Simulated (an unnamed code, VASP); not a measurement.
**One calculation of NiO, two programs**

The input INCAR:

```
SYSTEM = NiO
PREC = Accurate ; ENCUT = 700
EDIFF = 1E-6 ; ISMEAR = -1
SIGMA = 0.03 ; LREAL = .FALSE.
LASPH = .TRUE. ; NELM = 200
ALGO = Normal ; ISIF = 2
LWAVE = .FALSE. ; LCHARG = .FALSE.
ISPIN = 2 ; MAGMOM = 2 0
LORBIT = 11 ; LMAXMIX = 4
LDAU = .TRUE. ; LDAUTYPE = 2
LDAUL = 2 -1 ; LDAUU = 6.2 0
LDAUJ = 0 0 ; LDAUPRINT = 1
GGA = PE ; NBANDS = 23
GGA_COMPAT = .FALSE.
```

File KPOINTS:

```
regular mesh
0
G
  8 8 8
  0 0 0
```

The input POSCAR:

```
NiO
1.0
    0.0000000000      2.1004800000      2.1004800000
    2.1004800000      0.0000000000      2.1004800000
    2.1004800000      2.1004800000      0.0000000000
Ni O
1 1
Direct
    0.0000000000      0.0000000000      0.0000000000
    0.5000000000      0.5000000000      0.5000000000
```

Input for the unnamed code:

```yaml
crystal:
  lattice:
    - [0.0, 2.10048, 2.10048]
    - [2.10048, 0.0, 2.10048]
    - [2.10048, 2.10048, 0.0]
  atoms:
    - { symbol: Ni, position: [0.0, 0.0, 0.0], spin: 2.0 }
    - { symbol: O, position: [0.5, 0.5, 0.5] }
magnetization:
  spin_polarized: true
hamiltonian:
  xc: pbe
  pseudopotentials: { kind: paw }
  hubbard: { sites: [{ species: Ni, l: d, u_eff: 6.2 }] }
basis:
  ecutwfc: 420
kpoints:
  mp_grid: { grid: [8, 8, 8] }
scf:
  occupations: { method: fermi_dirac, width: 0.03 }
  lower_state_search: "off"
output:
  forces: true
  stress: true
  write_density: true
  write_potential: true
  elf: true
  volumetric_format: npy
```

Alike in both runs: task single point; functional PBE; k mesh 8 × 8 × 8; occupations fermi-dirac, width 0.03 eV; collinear spin; Hubbard terms Ni d U = 6.2 eV.

|  | VASP | unnamed code |
| --- | --- | --- |
| version | VASP 6.6.1 | unnamed code |
| potentials or method | VASP PAW PBE potentials, release 64 (Ni_sv_GW, O) | PAW, plane waves, scalar-relativistic |
| plane-wave cutoff (eV) | 700 | 420 |
| valence electrons in the cell | 24 | 24 |

The unnamed code gave:

| Item | Value |
| --- | --- |
| gap on the k mesh at the Fermi level (eV) | 2.18 |
| pressure (GPa) | 9.5 |
| net moment per atom (μB) | 1.00 |
| size of the moment on the site where the two differ most (μB) | 1.73 |

Question: What did VASP give for the same quantities?

Answer: gap on the k mesh at the Fermi level (eV): 2.24; pressure (GPa): 6.9; net moment per atom (μB): 1.00; size of the moment on the site where the two differ most (μB): 1.79.

Site moments also hang on the region over which each program counts them. The programs project onto different local orbitals, so the same U acts differently, and such runs can settle in different states.

Run times:

|  | unnamed code | VASP |
| --- | --- | --- |
| wall time | 1.6 s | not given |
| run on | 2 threads | 1 core |
| processor | Arm Neoverse V2 | AMD EPYC 7R13 (Zen 3) |
| launch command | `dft run input.yaml --threads 2 --pin off --max-ram 5120MiB --backend cpu --events-out ev --progress --plain --runs-dir out` | `mpirun -np 1 vasp_std > vasp.out` |

Each run was timed once on a shared host, so it is rough. A run may also have computed things that aren't shown. The unnamed code was a development build.
